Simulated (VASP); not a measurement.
Set up this calculation in VASP 6.6.1, as the native input.

* Task: single point
* Functional: revPBE
* Potentials or basis: VASP PAW PBE potentials, release 64 (Ir, O)
* Cutoff: 600 eV
* k mesh: 8 × 8 × 12
* Occupations: gaussian, width 0.1 eV
* Spin: no spin polarisation
* Dipole correction: no
* Further INCAR settings: ALGO = Normal; EDIFF = 1e-06; NBANDS = 30

The structure of IrO2 lies in POSCAR:

```
IrO2
1.0
    4.5954375586      0.0000000000      0.0000000000
    0.0000000000      4.5954375586      0.0000000000
    0.0000000000      0.0000000000      3.1953221717
Ir O
2 4
Direct
    0.0000000000      0.0000000000      0.0000000000
    0.5000000000      0.5000000000      0.5000000000
    0.3082210375      0.3082210375      0.0000000000
    0.1917789625      0.8082210375      0.5000000000
    0.6917789625      0.6917789625      0.0000000000
    0.8082210375      0.1917789625      0.5000000000
```

These files were run (other wordings do the same):

INCAR

```
ALGO = Normal
EDIFF = 1E-6
ENCUT = 600
GGA = RE
GGA_COMPAT = False
ISIF = 2
ISMEAR = 0
LASPH = True
LCHARG = True
LELF = True
LREAL = False
LVHAR = True
LWAVE = False
NBANDS = 30
NELM = 120
PREC = Accurate
SIGMA = 0.1
```

KPOINTS

```
k-points
0
Gamma
  8 8 12
```

Potentials or basis: VASP PAW PBE potentials, release 64 (Ir, O).

Command:

```bash
$ cat potpaw_PBE.64/Ir/POTCAR potpaw_PBE.64/O/POTCAR > POTCAR
$ mpirun -np 1 vasp_std > vasp.out
```

It gave:

```
Pressure               : -2.8 GPa
Largest force          : 0.052 eV/Å
Band gap on the k mesh : zero (bands 21 and 22 overlap by 1.22 eV)
```

Caveat: the PAW data sets were made with another functional, which shifts forces and pressure a little; spin-orbit coupling is left out, which moves the levels of the heavy elements.

Wall time 4.8 min on 1 thread of Oxide Virtual Turin-like Processor (shared host), peak memory 0.31 GiB.
